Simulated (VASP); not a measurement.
# Ta (R-3m) in VASP: a series of runs, part 2 of 2

VASP 6.6.1. Earlier steps stand in the parts before.

### Step 3. Electric field gradients, PBE (equal xy, yz and zx shear strains of -1.5 %)

File INCAR:

```
SYSTEM = Ta
ALGO     = Normal         ! electronic algorithm
EDIFF    = 1E-8           ! SCF threshold, eV
ENCUT    = 520            ! plane-wave cutoff, eV
GGA      = PE             ! functional
ISIF     = 2              ! what is computed and relaxed
ISMEAR   = -1             ! smearing method
LASPH    = .TRUE.         ! aspherical terms in the spheres
LCHARG   = .FALSE.        ! write CHGCAR
LEFG     = .TRUE.       
LREAL    = .FALSE.        ! projectors in reciprocal space
LWAVE    = .FALSE.        ! write WAVECAR
NBANDS   = 12             ! bands
NELM     = 80             ! most SCF steps
PREC     = Accurate       ! precision mode
SIGMA    = 0.08           ! smearing width, eV
```

File KPOINTS:

```
k-points
0
G
  16 16 16
  0 0 0
```

File POSCAR:

```
Ta
1.0
   -1.6853546339      1.6604479152      1.6604479152
    1.6604479152     -1.6853546339      1.6604479152
    1.6604479152      1.6604479152     -1.6853546339
Ta
1
Direct
    0.0000000000      0.0000000000      0.0000000000
```

Potentials or basis: VASP PAW PBE potentials, release 64 (Ta_pv).

On the command line:

```
$ cat potpaw_PBE.64/Ta_pv/POTCAR > POTCAR
$ mpirun -np 1 vasp_std > vasp.out
```

OUTCAR:

```text
SYSTEM = Ta
   EDIFF = 1E-8
   ENCUT = 520
   GGA = PE
   ISIF = 2
   ISMEAR = -1
   LASPH = .TRUE.
   LREAL = .FALSE.
   NELM = 80
   PREC = Accurate

 ion  position               nearest neighbor table
   1  0.000  0.000  0.000-

  LATTYP: Found a trigonal (rhomboedric) cell.
 ALAT       =     2.8904315941
 COS(alpha) =    -0.3399087526

  Lattice vectors:

 A1 = (  -1.6853546339,   1.6604479152,   1.6604479152)
 A2 = (   1.6604479152,  -1.6853546339,   1.6604479152)
 A3 = (   1.6604479152,   1.6604479152,  -1.6853546339)

Analysis of symmetry for initial positions (statically):
=====================================================================
 Subroutine PRICEL returns:
 Original cell was already a primitive cell.

 Routine SETGRP: Setting up the symmetry group for a
 trigonal (rhombohedral) supercell.

 Subroutine GETGRP returns: Found 12 space group operations
 (whereof 12 operations were pure point group operations)
 out of a pool of 12 trial point group operations.

The static configuration has the point symmetry D_3d.

Analysis of symmetry for dynamics (positions and initial velocities):
=====================================================================
 Subroutine PRICEL returns:
 Original cell was already a primitive cell.

 Routine SETGRP: Setting up the symmetry group for a
 trigonal (rhombohedral) supercell.

 Subroutine GETGRP returns: Found 12 space group operations
 (whereof 12 operations were pure point group operations)
 out of a pool of 12 trial point group operations.

The dynamic configuration has the point symmetry D_3d.
[... 162 lines left out ...]
      9       9.3190      0.00000
     10      20.0102      0.00000
     11      20.4320      0.00000
     12      20.4320      0.00000
[... 331 lines left out ...]
 k-point    24 :      -0.0625    0.0625    0.0000
  band No.  band energies     occupation
      1     -27.8511      2.00000
      2     -27.8164      2.00000
      3     -27.7420      2.00000
      4      -2.3295      2.00000
      5       5.7680      0.01103
      6       6.1213      0.00013
      7       6.3598      0.00001
      8       9.1655      0.00000
      9       9.3258      0.00000
     10      19.9924      0.00000
     11      20.3988      0.00000
     12      20.5714      0.00000

 [... further k-points ...]

------------------------ aborting loop because EDIFF is reached ----------------------------------------

  FORCE on cell =-STRESS in cart. coord.  units (eV):
  Direction    XX          YY          ZZ          XY          YZ          ZX
  --------------------------------------------------------------------------------------
  -------------------------------------------------------------------------------------
  Total        0.0205326      0.0205326      0.0205326      0.1144164      0.1144164      0.1144164
  in kB        1.7967721      1.7967721      1.7967721     10.0123696     10.0123696     10.0123696
  external PRESSURE =       1.7967721 kB  Pullay stress =       0.0000000 kB

 VOLUME and BASIS-vectors are now :
 -----------------------------------------------------------------------------
  energy-cutoff  :      520.00
  volume of cell :       18.31
      direct lattice vectors                 reciprocal lattice vectors
    -1.685354634  1.660447915  1.660447915     0.004551502  0.303433455  0.303433455
     1.660447915 -1.685354634  1.660447915     0.303433455  0.004551502  0.303433455
     1.660447915  1.660447915 -1.685354634     0.303433455  0.303433455  0.004551502

 POSITION                                       TOTAL-FORCE (eV/Angst)
 -----------------------------------------------------------------------------------
      0.00000      0.00000      0.00000        -0.000000      0.000000     -0.000000
 -----------------------------------------------------------------------------------
    total drift:                               -0.000000      0.000000     -0.000000

  FREE ENERGIE OF THE ION-ELECTRON SYSTEM (eV)
  ---------------------------------------------------
  free  energy   TOTEN  =       -11.8226080868 eV

  energy  without entropy=      -11.7922700570  energy(sigma->0) =      -11.80743907

 Electric field gradients (V/A^2)
---------------------------------------------------------------------
 ion       V_xx      V_yy      V_zz      V_xy      V_xz      V_yz
---------------------------------------------------------------------
   1      -0.000    -0.000     0.000    14.771    14.771    14.771
---------------------------------------------------------------------

 Electric field gradients after diagonalization (V/A^2)
 (convention: |V_zz| > |V_xx| > |V_yy|)
----------------------------------------------------------------------
 ion       V_xx      V_yy      V_zz     asymmetry (V_yy - V_xx)/ V_zz
----------------------------------------------------------------------
   1     -14.771   -14.771    29.541       0.000
----------------------------------------------------------------------

           NMR quadrupolar parameters

 Cq : quadrupolar parameter    Cq=e*Q*V_zz/h
 eta: asymmetry parameters     (V_yy - V_xx)/ V_zz
 Q  : nuclear electric quadrupole moment in mb (millibarn)
----------------------------------------------------------------------
 ion       Cq(MHz)       eta       Q (mb)
----------------------------------------------------------------------
   1       0.071       0.000       1.000
----------------------------------------------------------------------
```

OSZICAR:

```text
N       E                     dE             d eps       ncg     rms          rms(c)
DAV:   1     0.613583456085E+02    0.61358E+02   -0.61288E+03 10028   0.875E+02
DAV:   2    -0.112615872986E+02   -0.72620E+02   -0.70835E+02 11140   0.244E+02
DAV:   3    -0.122937341632E+02   -0.10321E+01   -0.10211E+01 11956   0.276E+01
DAV:   4    -0.122965502576E+02   -0.28161E-02   -0.28159E-02 11136   0.159E+00
DAV:   5    -0.122965598650E+02   -0.96075E-05   -0.96073E-05 11940   0.889E-02    0.131E+01
DAV:   6    -0.119322190805E+02    0.36434E+00   -0.29467E-01 11840   0.586E+00    0.633E+00
DAV:   7    -0.118234498484E+02    0.10877E+00   -0.26431E-01 11608   0.515E+00    0.378E-01
DAV:   8    -0.118226356643E+02    0.81418E-03   -0.81673E-03 11052   0.740E-01    0.157E-01
DAV:   9    -0.118226153923E+02    0.20272E-04   -0.13928E-04 11740   0.125E-01    0.274E-02
DAV:  10    -0.118226085310E+02    0.68613E-05   -0.43602E-06 11128   0.208E-02    0.342E-03
DAV:  11    -0.118226083897E+02    0.14132E-06   -0.24216E-07 11628   0.489E-03    0.101E-03
DAV:  12    -0.118226081202E+02    0.26941E-06   -0.20870E-08 11064   0.169E-03    0.184E-04
DAV:  13    -0.118226080993E+02    0.20950E-07   -0.35955E-10  5836   0.221E-04    0.407E-05
DAV:  14    -0.118226080873E+02    0.12027E-07   -0.38334E-11  5352   0.782E-05    0.509E-06
DAV:  15    -0.118226080868E+02    0.44884E-09   -0.42470E-12  5156   0.224E-05
   1 F= -.11822608E+02 E0= -.11807439E+02  d E =-.303380E-01
```

Run time: 97 s. Hardware: 1 thread of Intel Xeon 8259CL, shared host; peak memory 0.21 GiB.

What came out:

| Quantity | Value |
| --- | --- |
| Free energy | -11.8226 eV |
| Pressure | 0.2 GPa |
| Band gap on the k mesh | zero (an odd number of electrons rules out a gap without spin polarisation) |
| Largest electric field gradient by atom | Ta +29.5 V/Å² |

Stress tensor (GPa, compression positive):
```
0.18 1.00 1.00
1.00 0.18 1.00
1.00 1.00 0.18
```

Electric field gradients, principal values (V/Å²):
```
atom    least   middle  greatest (by size)
1 Ta  -14.771  -14.771              29.541
```

Caveat: the cell differs from its parent crystal (equal xy, yz and zx shear strains of -1.5 %); without QUAD_EFG the Cq values of the log hold for a quadrupole moment of 1 mb, not for the nuclei; spin-orbit coupling is left out, which moves the levels of the heavy elements.
